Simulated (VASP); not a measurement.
A run of VASP 6.6.1 is set up as follows.

File POSCAR:

```
CsCl
1.0
    3.9580800000      0.0000000000      0.0000000000
    0.0000000000      3.9580800000      0.0000000000
    0.0000000000      0.0000000000      4.1230000000
Cs Cl
1 1
Direct
    0.0000000000      0.0000000000      0.0000000000
    0.5000000000      0.5000000000      0.5000000000
```

The input INCAR.step1:

```
PREC = Accurate ; ENCUT = 550
ISMEAR = 0 ; SIGMA = 0.05
LREAL = False ; LASPH = True
NELM = 120 ; NBANDS = 15
GGA = PE ; ALGO = Normal
EDIFF = 1E-5 ; LWAVE = True
LCHARG = False ; GGA_COMPAT = False
```

INCAR.step2

```
PREC = Accurate ; ENCUT = 550
EDIFF = 1E-6 ; ISMEAR = 0
SIGMA = 0.05 ; LREAL = False
LASPH = True ; NELM = 120
ALGO = Normal ; ISIF = 2
LWAVE = False ; LCHARG = True
METAGGA = R2SCAN ; LMIXTAU = True
LELF = True ; LVHAR = True
NBANDS = 15 ; ISTART = 1
GGA_COMPAT = False
```

The input KPOINTS:

```
Automatic mesh
0
Gamma
  6 6 6
```

Potentials or basis: VASP PAW PBE potentials, release 64 (Cs_sv, Cl).

Launch:

```console
$ cat potpaw_PBE.64/Cs_sv/POTCAR potpaw_PBE.64/Cl/POTCAR > POTCAR
$ cp INCAR.step1 INCAR
$ mpirun -np 1 vasp_std > vasp.out
$ cp INCAR.step2 INCAR
$ mpirun -np 1 vasp_std > vasp.out
```

(1) Predict the pressure.

(2) Estimate the band gap on the k mesh.

Answers

(1) 2.3 GPa.

(2) 5.69 eV.

Caveat: the cell differs from its parent crystal (strain -0.040 along x and y, +0.000 along z); the PAW data sets were made with another functional, which shifts forces and pressure a little; spin-orbit coupling is left out, which moves the levels of the heavy elements.

The r2SCAN single point behind this (2 atoms in its input) took 3.2 min of wall time on one MPI rank of Intel Xeon 8259CL. The host was shared with other jobs.
